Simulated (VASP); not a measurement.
Wanted: the native input for a VASP 6.6.1 run.

| Property | Result |
| --- | --- |
| Task | single point |
| Functional | PBE |
| Potentials or basis | VASP PAW PBE potentials, release 64 (Mg, F) |
| Cutoff | 600 eV |
| k mesh | 6 × 6 × 4 |
| Occupations | gaussian, width 0.1 eV |
| Spin | no spin polarisation |
| Dipole correction | no |
| Further INCAR settings | ALGO = Normal; EDIFF = 1e-06; NBANDS = 15 |

The structure of MgF2 lies in POSCAR:

```
MgF2
1.0
    2.9823287253      0.0000000000      0.0000000000
   -1.4911643626      2.5827724385      0.0000000000
    0.0000000000      0.0000000000      5.7034992682
Mg F
1 2
Direct
    0.0000000000      0.0000000000      0.0000000000
    0.3333333333      0.6666666667      0.1995631799
    0.3333333333      0.6666666667      0.8004368201
```

The cell was built from a structure type or drawn by symmetry, and may not be a known phase.

These files were run (other wordings do the same):

INCAR

```
PREC = Accurate ; ENCUT = 600
EDIFF = 1E-6 ; ISMEAR = 0
SIGMA = 0.1 ; LREAL = False
LASPH = True ; NELM = 120
ALGO = Normal ; ISIF = 2
LWAVE = False ; LCHARG = False
GGA = PE ; NBANDS = 15
GGA_COMPAT = False
```

KPOINTS

```
regular mesh
0
Gamma
  6 6 4
```

Potentials or basis: VASP PAW PBE potentials, release 64 (Mg, F).

Launch:

```console
$ cat potpaw_PBE.64/Mg/POTCAR potpaw_PBE.64/F/POTCAR > POTCAR
$ mpirun -np 1 vasp_std > vasp.out
```

It gave:

| Item | Value |
| --- | --- |
| Pressure | -0.5 GPa |
| Largest force | 0.038 eV/Å |
| Band gap on the k mesh | 5.43 eV (least direct gap 5.64 eV) |

Run time: 14 s on 1 thread of AMD EPYC 7R43 64-Core Processor (Zen 3) (shared host), peak memory 0.14 GiB.
